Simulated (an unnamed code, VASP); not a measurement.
# CsPbCl3: VASP beside the unnamed code

Contents of INCAR:

```
SYSTEM = CsPbCl3
PREC     = Accurate       ! precision mode
ENCUT    = 520            ! plane-wave cutoff, eV
EDIFF    = 1E-6           ! SCF threshold, eV
ISMEAR   = 0              ! smearing method
SIGMA    = 0.05           ! smearing width, eV
LREAL    = .FALSE.        ! projectors in reciprocal space
LASPH    = .TRUE.         ! aspherical terms in the spheres
NELM     = 60             ! most SCF steps
ALGO     = Normal         ! electronic algorithm
ISIF     = 2              ! what is computed and relaxed
LWAVE    = .FALSE.        ! write WAVECAR
LCHARG   = .FALSE.        ! write CHGCAR
GGA      = PS             ! functional
NBANDS   = 30             ! bands
```

KPOINTS

```
Automatic mesh
0
G
  6 6 6
  0 0 0
```

POSCAR

```
CsPbCl3
1.0
    5.7311125000      0.0000000000      0.0000000000
    0.0000000000      5.4788875000      0.0000000000
    0.0000000000      0.0000000000      5.6050000000
Cs Pb Cl
1 1 3
Direct
    0.0000000000      0.0000000000      0.0000000000
    0.5000000000      0.5000000000      0.5000000000
    0.0000000000      0.5000000000      0.5000000000
    0.5000000000      0.0000000000      0.5000000000
    0.5000000000      0.5000000000      0.0000000000
```

Input for the unnamed code:

```yaml
crystal:
  lattice:
    - [5.7311125, 0.0, 0.0]
    - [0.0, 5.4788875, 0.0]
    - [0.0, 0.0, 5.605]
  atoms:
    - { symbol: Cs, position: [0.0, 0.0, 0.0] }
    - { symbol: Pb, position: [0.5, 0.5, 0.5] }
    - { symbol: Cl, position: [0.0, 0.5, 0.5] }
    - { symbol: Cl, position: [0.5, 0.0, 0.5] }
    - { symbol: Cl, position: [0.5, 0.5, 0.0] }
basis:
  ecutwfc: 420
kpoints:
  mp_grid: { grid: [6, 6, 6] }
hamiltonian:
  xc: pbesol
scf:
  occupations: { method: gaussian, width: 0.05 }
output:
  forces: true
  stress: true
  eigenvalues: true
```

Change from the starting cell: strain +0.0225 x Voigt [1, -1, 0, 0, 0, 0], atoms carried along.

Alike in both runs: task single point; functional PBEsol; k mesh 6 × 6 × 6; occupations gaussian, width 0.05 eV; no spin polarisation.

|  | VASP | unnamed code |
| --- | --- | --- |
| version | VASP 6.6.1 | unnamed code |
| potentials or method | VASP PAW PBE potentials, release 64 (Cs_sv, Pb_d, Cl) | scalar-relativistic, plane waves, PAW |
| plane-wave cutoff (eV) | 520 | 420 |
| valence electrons in the cell | 44 | 44 |

```tsv
	VASP	unnamed code	unnamed code less VASP
gap on the k mesh at the Fermi level (eV)	1.62	1.61	-0.006
least direct gap on the mesh (eV)	1.62	1.61	-0.006
pressure (GPa)	0.3	0.3	+0.03
traceless stress, the component that is largest in VASP (GPa)	1.24	1.24	-0.002
```

VASP's potentials were made for PBE, not for PBEsol. The functional is the same, so the differences come from potentials, cutoffs and numerics.

Spin-orbit coupling is off throughout.

Run times:

|  | VASP | unnamed code |
| --- | --- | --- |
| wall time | not given | 17 s |
| run on | 1 core | 1 thread |
| processor | AMD EPYC 9R45 (Zen 5) | Arm Neoverse V1 |
| launch command | `mpirun -np 1 vasp_std > vasp.out` | `dft run input.yaml --threads 1 --pin off --max-ram 2560MiB --backend cpu --events-out ev --progress --plain --runs-dir out` |

Each time is that of a single run on a host shared with other jobs, which can slow it. A time includes anything else that the run computed. The unnamed code was a development build. These times show the scale of the cost.
